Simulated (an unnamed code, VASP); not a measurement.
**Si2W: VASP beside the unnamed code**

Contents of INCAR:

```
SYSTEM = Si2W
PREC = Accurate
ENCUT = 520
EDIFF = 1E-6
ISMEAR = -1
SIGMA = 0.05
LREAL = .False.
LASPH = .True.
NELM = 100
ALGO = Normal
ISIF = 2
LWAVE = .False.
LCHARG = .False.
GGA = PS
NBANDS = 18
```

File KPOINTS:

```
regular mesh
0
Gamma
  15 15 15
  0 0 0
```

File POSCAR:

```
Si2W
1.0
   -1.5291697356      1.5291697356      3.7709092459
    1.5291697356     -1.5291697356      3.7709092459
    1.5291697356      1.5291697356     -3.7709092459
W Si
1 2
Direct
    0.0000000000      0.0000000000      0.0000000000
    0.3326049214      0.3326049214      0.0000000000
   -0.3326049214     -0.3326049214      0.0000000000
```

Input for the unnamed code:

```yaml
crystal:
  lattice:
    - [-1.5291697356, 1.5291697356, 3.7709092459]
    - [1.5291697356, -1.5291697356, 3.7709092459]
    - [1.5291697356, 1.5291697356, -3.7709092459]
  atoms:
    - { symbol: W, position: [0.0, 0.0, 0.0] }
    - { symbol: Si, position: [0.3326049214, 0.3326049214, 0.0] }
    - { symbol: Si, position: [-0.3326049214, -0.3326049214, 0.0] }
kpoints:
  mp_grid: { grid: [15, 15, 15] }
scf:
  occupations: { method: fermi_dirac, width: 0.05 }
hamiltonian:
  xc: pbesol
  pseudopotentials: { kind: all_electron, lapw: { basis_error: 0.001 } }
output:
  forces: true
  stress: true
  eigenvalues: true
  populations: true
```

Change from the starting cell: volume scaled by 0.88, LAPW.

Alike in both runs: task single point; functional PBEsol; k mesh 15 × 15 × 15; occupations fermi-dirac, width 0.05 eV; no spin polarisation.

|  | VASP | unnamed code |
| --- | --- | --- |
| version | VASP 6.6.1 | unnamed code |
| potentials or method | VASP PAW PBE potentials, release 64 (W_sv, Si), cutoff 520 eV | all-electron LAPW, scalar-relativistic |

The unnamed code gave:

| Property | Result |
| --- | --- |
| pressure (GPa) | 38.7 |
| traceless stress, the component that is largest in VASP (GPa) | -0.06 |
| rms of the force components (eV/Å) | 0.003 |

What did VASP give for the same quantities?

Pressure (GPa): 39.6; traceless stress, the component that is largest in VASP (GPa): -0.05; rms of the force components (eV/Å): 0.004.

VASP's potentials were made for PBE, not for PBEsol. Atom by atom the forces differ by 0.007 eV/Å (rms over components). Both programs put the cell under a high pressure, so it lies far from rest at this level. The unnamed code ran all-electron here, and VASP with PAW potentials.

Spin-orbit coupling is off throughout.

Time and hardware:

|  | VASP | unnamed code |
| --- | --- | --- |
| wall time | not given | 259 s |
| run on | 1 core | 1 thread |
| processor | AMD EPYC 9R45 (Zen 5) | Intel Xeon at 2.5 GHz (Skylake/Cascade Lake) |
| launch command | `mpirun -np 1 vasp_std > vasp.out` | `dft run input.yaml --threads 1 --pin off --max-ram 3072MiB --backend cpu --events-out ev --progress --plain --runs-dir out` |

Each run was timed once on a host shared with other jobs, which can slow it. A time includes anything else that the run computed. The unnamed code was a development build.
